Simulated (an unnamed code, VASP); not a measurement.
Two plane-wave programs on Pt2Se3

```
CELL_PARAMETERS angstrom
4.28997 0.00000 0.00000
-2.14498 3.71522 0.00000
0.00000 0.00000 6.67449
ATOMIC_POSITIONS crystal
Pt 0.33333 0.66667 0.24500
Pt 0.66667 0.33333 0.75500
Se 0.00000 0.00000 0.00000
Se 0.33333 0.66667 0.64500
Se 0.66667 0.33333 0.35500
```

Alike in both runs: task relaxation of cell and atoms; functional PBE; k mesh 6 × 6 × 4; occupations gaussian, width 0.1 eV; no spin polarisation.

```csv
,VASP,unnamed code
version,VASP 6.6.1,unnamed code
potentials or method,"VASP PAW PBE potentials, release 64 (Pt, Se)","scalar-relativistic, plane waves, PAW"
plane-wave cutoff (eV),500,420
valence electrons in the cell,38,84
```

```csv
,VASP,unnamed code,unnamed code less VASP
"gap on the k mesh at the Fermi level, each at its own relaxed structure (eV)",none,none,-
relaxed volume (Å³/atom),21.48,21.64,+0.155
relaxed length of the cell vector where the two differ most in proportion (Å),3.750,3.761,+0.0106
```

A gap of «none» marks a metal or a gap that the smearing closes. VASP's potentials hold 38 valence electrons a cell and the unnamed code's 84, so a difference there can come from the potentials and not from the codes.

Spin-orbit coupling is off throughout.
